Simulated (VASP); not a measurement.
# Al (P6_3/mmc) in VASP: single point with LDA

Aim: the single point of Al with LDA.

All numbers are computed with VASP 6.6.1; they aren't measurements. Logs are shortened: lines on timing, memory, paths and dates and some standing lists are left out, and cuts for length are marked.

### Step 1. The cell of the first run

It takes space group P6_3/mmc (No. 194, hexagonal). Conventional cell: a = 2.812 Å, b = 2.812 Å, c = 4.867 Å, α = 90.00°, β = 90.00°, γ = 120.00°. Within 3.7 Å of Al (site symmetry -6m2) lie 12 Al at 2.81 to 2.93 Å.

This isn't the form of Al at room conditions, which is fcc.

### Step 2. Single point, LDA

INCAR

```
PREC = Accurate
ENCUT = 500
EDIFF = 1E-6
ISMEAR = -1
SIGMA = 0.15
LREAL = False
LASPH = True
NELM = 120
ALGO = Normal
ISIF = 2
LWAVE = False
LCHARG = False
GGA = CA
NBANDS = 10
GGA_COMPAT = False
```

KPOINTS

```
Automatic mesh
0
Gamma
  14 14 7
```

POSCAR

```
Al
1.0
    2.8124553500      0.0000000000      0.0000000000
   -1.4062276800      2.4356577800      0.0000000000
    0.0000000000      0.0000000000      4.8668500000
Al
2
Direct
    0.6666666700      0.3333333300      0.7500000000
    0.3333333300      0.6666666700      0.2500000000
```

Potentials or basis: VASP PAW LDA potentials, release 64 (Al).

Launch:

```sh
cat potpaw_LDA.64/Al/POTCAR > POTCAR
mpirun -np 1 vasp_std > vasp.out
```

OUTCAR:

```text
PREC = Accurate
   ENCUT = 500
   EDIFF = 1E-6
   ISMEAR = -1
   LREAL = False
   LASPH = True
   NELM = 120
   ISIF = 2
   GGA = CA

 ion  position               nearest neighbor table
   1  0.667  0.333  0.750-   2 2.93   2 2.93   2 2.93   2 2.93   2 2.93   2 2.93
   2  0.333  0.667  0.250-   1 2.93   1 2.93   1 2.93   1 2.93   1 2.93   1 2.93

  LATTYP: Found a hexagonal cell.
 ALAT       =     2.8124553500
 C/A-ratio  =     1.7304630276

  Lattice vectors:

 A1 = (   2.8124553500,   0.0000000000,   0.0000000000)
 A2 = (  -1.4062276800,   2.4356577800,   0.0000000000)
 A3 = (   0.0000000000,   0.0000000000,   4.8668500000)

Analysis of symmetry for initial positions (statically):
=====================================================================
 Subroutine PRICEL returns:
 Original cell was already a primitive cell.

 Routine SETGRP: Setting up the symmetry group for a
 hexagonal supercell.

 Subroutine GETGRP returns: Found 24 space group operations
 (whereof 12 operations were pure point group operations)
 out of a pool of 24 trial point group operations.

The static configuration has the point symmetry D_3d.
 The point group associated with its full space group is D_6h.

Analysis of symmetry for dynamics (positions and initial velocities):
=====================================================================
 Subroutine PRICEL returns:
 Original cell was already a primitive cell.

 Routine SETGRP: Setting up the symmetry group for a
 hexagonal supercell.

 Subroutine GETGRP returns: Found 24 space group operations
 (whereof 12 operations were pure point group operations)
 out of a pool of 24 trial point group operations.

The dynamic configuration has the point symmetry D_3d.
 The point group associated with its full space group is D_6h.

 Subroutine INISYM returns: Found 24 space group operations
 (whereof 12 operations are pure point group operations),
 and found     1 'primitive' translations

----------------------------------------------------------------------------------------

                                     Primitive cell

  volume of cell :      33.3388

  direct lattice vectors                    reciprocal lattice vectors
     2.812455350  0.000000000  0.000000000     0.355561200  0.205283355  0.000000000
    -1.406227680  2.435657780  0.000000000     0.000000000  0.410566709  0.000000000
     0.000000000  0.000000000  4.866850000     0.000000000  0.000000000  0.205471712

  length of vectors
     2.812455350  2.812455352  4.866850000     0.410566710  0.410566709  0.205471712

  position of ions in fractional coordinates (direct lattice)
     0.666666670  0.333333330  0.750000000
     0.333333330  0.666666670  0.250000000

  ion indices of the primitive-cell ions
   primitive index   ion index
                 1           1
                 2           2

----------------------------------------------------------------------------------------

 KPOINTS: Automatic mesh

Automatic generation of k-mesh.
 Grid dimensions read from file:
 generate k-points for:   14   14    7

 Generating k-lattice:

  Cartesian coordinates                     Fractional coordinates (reciprocal lattice)
     0.025397229  0.014663097  0.000000000     0.071428571  0.000000000  0.000000000
     0.000000000  0.029326194  0.000000000     0.000000000  0.071428571  0.000000000
     0.000000000  0.000000000  0.029353102     0.000000000  0.000000000  0.142857143

  Length of vectors
     0.029326194  0.029326194  0.029353102

  Shift w.r.t. Gamma in fractional coordinates (k-lattice)
     0.000000000  0.000000000  0.000000000

 Subroutine IBZKPT returns following result:
 ===========================================

 Found     96 irreducible k-points:

 Following reciprocal coordinates:
            Coordinates               Weight
  0.000000  0.000000  0.000000      1.000000
  0.071429  0.000000  0.000000      6.000000
  0.142857  0.000000  0.000000      6.000000
  0.214286  0.000000  0.000000      6.000000
  0.285714  0.000000  0.000000      6.000000
  0.357143  0.000000  0.000000      6.000000
[... 16 lines left out ...]
  0.285714  0.285714  0.000000      6.000000
  0.357143  0.285714  0.000000      6.000000
 [... further k-points ...]
   k-points           NKPTS =     96   k-points in BZ     NKDIM =     96   number of bands    NBANDS=     10
   number of dos      NEDOS =    301   number of ions     NIONS =      2
   total plane-waves  NPLWV =  20736
   dimension x,y,z NGX =    24 NGY =   24 NGZ =   36
   dimension x,y,z NGXF=    48 NGYF=   48 NGZF=   72
   ions per type =               2
   NGX,Y,Z   is equivalent  to a cutoff of  14.19, 14.19, 12.30 a.u.
   NGXF,Y,Z  is equivalent  to a cutoff of  28.37, 28.37, 24.59 a.u.
 SYSTEM =  unknown system
   PREC   = accura    normal or accurate (medium, high low for compatibility)
   ISTART =      0    job   : 0-new  1-cont  2-samecut
   ICHARG =      2    charge: 1-file 2-atom 10-const
   ISPIN  =      1    spin polarized calculation?
   LNONCOLLINEAR =      F non collinear calculations
   LSORBIT =      F    spin-orbit coupling
   LASPH  =      T    aspherical Exc in radial PAW
   ENCUT  =  500.0 eV  36.75 Ry    6.06 a.u.   5.13  5.13  8.87*2*pi/ulx,y,z
   NELM   =    120;   NELMIN=  2; NELMDL= -5     # of ELM steps
   EDIFF  = 0.1E-05   stopping-criterion for ELM
   LREAL  =      F    real-space projection
   EDIFFG = 0.1E-04   stopping-criterion for IOM
   NSW    =      0    number of steps for IOM
   IBRION =     -1    ionic relax: 0-MD 1-quasi-New 2-CG
   NFREE  =      0    steps in history (QN), initial steepest desc. (CG)
   ISIF   =      2    stress and relaxation
   ISYM   =      2    0-nonsym 1-usesym 2-fastsym
   POTIM  = 0.5000    time-step for ionic-motion
   TEBEG  =    0.0;   TEEND  =   0.0 temperature during run
   PSTRESS=    0.0 pullay stress
   NELECT =       6.0000    total number of electrons
   NUPDOWN=      -1.0000    fix difference up-down
   EMIN   =  10.00;   EMAX   =-10.00  energy-range for DOS
   EFERMI =   0.00;   METHOD = LEGACY
   ISMEAR =    -1;   SIGMA  =   0.15  broadening in eV -4-tet -1-fermi 0-gaus
   EFERMI_NEDOS =   21; number of points for ismear=-14 and -15
   IALGO  =     38    algorithm
   IMIX   =      4    mixing-type and parameters
     AMIX     =   0.40;   BMIX     =  1.00
     AMIX_MAG =   1.60;   BMIX_MAG =  1.00
  volume/ion in A,a.u.               =      16.67       112.49
  Fermi-wavevector in a.u.,A,eV,Ry     =   0.924291  1.746656 11.623640  0.854313
  Thomas-Fermi vector in A             =   2.050021
   LORBIT       =      0    0 simple, 1 ext, 2 COOP (PROOUT), +10 PAW based schemes
   GGA     = CA    functional components
   LHFCALC =     F    Hartree Fock is set to
   AEXX    =    0.0000 exact exchange contribution
   IVDW    =     0    specifies the selected vdW correction
   LEPSILON=     F    determine dielectric tensor
   LRPA    =     F    only Hartree local field effects (RPA)
 non-spin polarized calculation
  energy-cutoff  :      500.00
  volume of cell :       33.34
 maximum number of plane-waves:       859
 NGX is ok and might be reduce to    24

 number of electron       6.0000000 magnetization

 Free energy of the ion-electron system (eV)
  ---------------------------------------------------
  ext. energy  EPLUGINS =         0.00000000
  ---------------------------------------------------
  free energy    TOTEN  =        -8.32663940 eV

  energy without entropy =       -8.26712387  energy(sigma->0) =       -8.29688163

 E-fermi :   7.6632     XC(G=0): -10.3051

 val. band max:        7.6508295260   @ k =   0.2143   0.0000   0.2857
 cond. band min:       7.6871045563   @ k =   0.3571   0.0000   0.4286
 fundamental gap:      0.0362750303
 Fermi energy:         7.6632138439

 k-point     1 :       0.0000    0.0000    0.0000
  band No.  band energies     occupation
      1      -3.3493      2.00000
      2       2.6041      2.00000
      3       2.9031      2.00000
      4      18.8121      0.00000
      5      18.9890      0.00000
      6      18.9890      0.00000
      7      19.2873      0.00000
      8      19.2873      0.00000
      9      19.8968      0.00000
     10      22.3281      0.00000

 k-point     2 :       0.0714    0.0000    0.0000
  band No.  band energies     occupation
      1      -3.2223      2.00000
      2       2.7287      2.00000
      3       3.0215      2.00000
      4      16.7155      0.00000
      5      17.7270      0.00000
      6      18.5633      0.00000
      7      19.8596      0.00000
      8      19.9515      0.00000
      9      20.7563      0.00000
     10      21.7833      0.00000

 k-point     3 :       0.1429    0.0000    0.0000
  band No.  band energies     occupation
      1      -2.8421      2.00000
      2       3.1005      2.00000
      3       3.3768      2.00000
      4      14.0124      0.00000
      5      16.5446      0.00000
      6      17.7070      0.00000
      7      18.9066      0.00000
      8      19.5296      0.00000
      9      20.7081      0.00000
     10      20.7667      0.00000

 k-point     4 :       0.2143    0.0000    0.0000
  band No.  band energies     occupation
      1      -2.2109      2.00000
      2       3.7129      2.00000
      3       3.9688      2.00000
      4      11.3988      0.00000
      5      15.5777      0.00000
      6      16.2196      0.00000
      7      17.1971      0.00000
      8      17.4381      0.00000
      9      20.3547      0.00000
     10      20.7632      0.00000

 k-point     5 :       0.2857    0.0000    0.0000
  band No.  band energies     occupation
      1      -1.3321      2.00000
      2       4.5471      2.00000
      3       4.7970      2.00000
      4       8.9719      0.00032
      5      14.2201      0.00000
      6      14.7881      0.00000
      7      14.8271      0.00000
      8      16.5163      0.00000
      9      19.6919      0.00000
     10      20.6361      0.00000

 k-point     6 :       0.3571    0.0000    0.0000
  band No.  band energies     occupation
      1      -0.2109      2.00000
      2       5.4641      2.00000
      3       5.8587      1.99999
      4       6.8886      1.98863
      5      12.2153      0.00000
      6      12.5671      0.00000
      7      14.2919      0.00000
      8      15.8975      0.00000
      9      19.2198      0.00000
     10      20.0340      0.00000
[... 183 lines left out ...]
 k-point    21 :       0.2857    0.2143    0.0000
  band No.  band energies     occupation
      1       1.2693      2.00000
      2       6.0887      1.99994
      3       7.1926      1.91681
      4       7.2668      1.86711
      5       8.3058      0.02720
      6      12.2027      0.00000
      7      12.2589      0.00000
      8      14.0006      0.00000
      9      14.2829      0.00000
     10      22.3848      0.00000

 k-point    22 :       0.3571    0.2143    0.0000
  band No.  band energies     occupation
      1       2.7291      2.00000
      2       4.4028      2.00000
      3       7.5255      1.42931
      4       8.6184      0.00343
      5       8.7294      0.00164
      6      10.4583      0.00000
      7      10.6854      0.00000
      8      13.7416      0.00000
      9      13.9631      0.00000
     10      22.2938      0.00000

 k-point    23 :       0.2857    0.2857    0.0000
  band No.  band energies     occupation
      1       2.6095      2.00000
      2       5.8082      1.99999
      3       6.0185      1.99997
      4       8.5320      0.00608
      5       8.6225      0.00333
      6      11.4504      0.00000
      7      11.6481      0.00000
      8      12.4566      0.00000
      9      12.7070      0.00000
     10      24.4812      0.00000

 k-point    24 :       0.3571    0.2857    0.0000
  band No.  band energies     occupation
      1       4.1145      2.00000
      2       4.2247      2.00000
      3       5.8188      1.99999
      4       9.4882      0.00001
      5       9.7034      0.00000
      6      10.3594      0.00000
      7      10.7965      0.00000
      8      12.0664      0.00000
      9      12.2709      0.00000
     10      24.8267      0.00000

 [... further k-points ...]

------------------------ aborting loop because EDIFF is reached ----------------------------------------

  FORCE on cell =-STRESS in cart. coord.  units (eV):
  Direction    XX          YY          ZZ          XY          YZ          ZX
  --------------------------------------------------------------------------------------
  -------------------------------------------------------------------------------------
  Total       -0.4966521     -0.4966521     -0.7924149      0.0000000      0.0000000     -0.0000000
  in kB      -23.8678320    -23.8678319    -38.0814371      0.0000000      0.0000000     -0.0000000
  external PRESSURE =     -28.6057003 kB  Pullay stress =       0.0000000 kB

 VOLUME and BASIS-vectors are now :
 -----------------------------------------------------------------------------
  energy-cutoff  :      500.00
  volume of cell :       33.34
      direct lattice vectors                 reciprocal lattice vectors
     2.812455350  0.000000000  0.000000000     0.355561200  0.205283355  0.000000000
    -1.406227680  2.435657780  0.000000000     0.000000000  0.410566709  0.000000000
     0.000000000  0.000000000  4.866850000     0.000000000  0.000000000  0.205471712

 POSITION                                       TOTAL-FORCE (eV/Angst)
 -----------------------------------------------------------------------------------
      1.40623      0.81189      3.65014        -0.000000      0.000000      0.000000
     -0.00000      1.62377      1.21671         0.000000     -0.000000      0.000000
 -----------------------------------------------------------------------------------
    total drift:                                0.000000     -0.000000     -0.000000

  FREE ENERGIE OF THE ION-ELECTRON SYSTEM (eV)
  ---------------------------------------------------
  free  energy   TOTEN  =        -8.3266393955 eV

  energy  without entropy=       -8.2671238729  energy(sigma->0) =       -8.29688163
```

Run time: 12 s. Hardware: 1 thread of Intel Xeon 8481C, shared host; peak memory 0.15 GiB.

Results:

```yaml
Free_energy: -8.3266 eV
Pressure: -2.9 GPa
Band_gap_on_the_k_mesh: zero (bands 3 and 4 overlap by 5.32 eV)
```

Levels at points of the mesh, in eV from the Fermi level:
```tsv
k point	band 1	band 2	band 3	band 4	band 5	band 6
(0.00, 0.00, 0.00)	-11.01	-5.06	-4.76	11.15	11.33	11.33
(0.50, 0.00, 0.00)	-5.00	-4.87	0.60	0.64	1.31	1.52
```

The gap in the log of VASP goes by the Fermi energy; the results here count the filled bands.